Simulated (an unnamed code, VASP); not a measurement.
Two plane-wave programs on MgCd3O4

```
Mg Cd O
1.0
     3.30768    0.00000    0.00000
     0.00000    3.30768    0.00000
     0.00000    0.00000    9.33048
Mg Cd O
1 3 4
Direct
  0.00000 0.00000 0.00000
  0.50000 0.50000 0.24330
  0.00000 0.00000 0.50000
  0.50000 0.50000 0.75670
  0.00000 0.00000 0.23225
  0.50000 0.50000 0.50000
  0.00000 0.00000 0.76775
  0.50000 0.50000 0.00000
```

Alike in both runs: functional PBE; k mesh 12 × 12 × 4; occupations gaussian, width 0.1 eV; no spin polarisation.

The unnamed code relaxed the structure, and its values are those at the end. VASP's run is a single point on that final structure, the one shown.

```csv
,VASP,unnamed code
version,VASP 6.6.1,unnamed code
potentials or method,"VASP PAW PBE potentials, release 64 (Mg, Cd, O)","scalar-relativistic, plane waves, PAW"
plane-wave cutoff (eV),520,420
valence electrons in the cell,62,94
```

|  | VASP | unnamed code | unnamed code less VASP |
| --- | --- | --- | --- |
| gap on the k mesh at the Fermi level (eV) | none | none | - |
| pressure (GPa) | 1.0 | 0.0 | -0.98 |
| rms of the force components (eV/Å) | 0.014 | 0.001 | -0.0133 |

A gap of «none» marks a metal or a gap that the smearing closes. VASP's potentials hold 62 valence electrons a cell and the unnamed code's 94, so a difference there can come from the potentials and not from the codes.

Run times:

|  | unnamed code | VASP |
| --- | --- | --- |
| wall time | 75 s | not given |
| run on | 1 thread | 1 core |
| processor | AMD EPYC 7R43 (Zen 3) | Intel Xeon Platinum 8488C (Sapphire Rapids) |
| launch command | `dft run input.yaml --threads 1 --pin off --max-ram 2560MiB --backend cpu --events-out ev --progress --plain --runs-dir out` | `mpirun -np 1 vasp_std > vasp.out` |

Each run was timed once on a host shared with other jobs, which can slow it. The unnamed code's time covers its whole relaxation, of 4 steps. The unnamed code was a development build. These times show the scale of the cost.
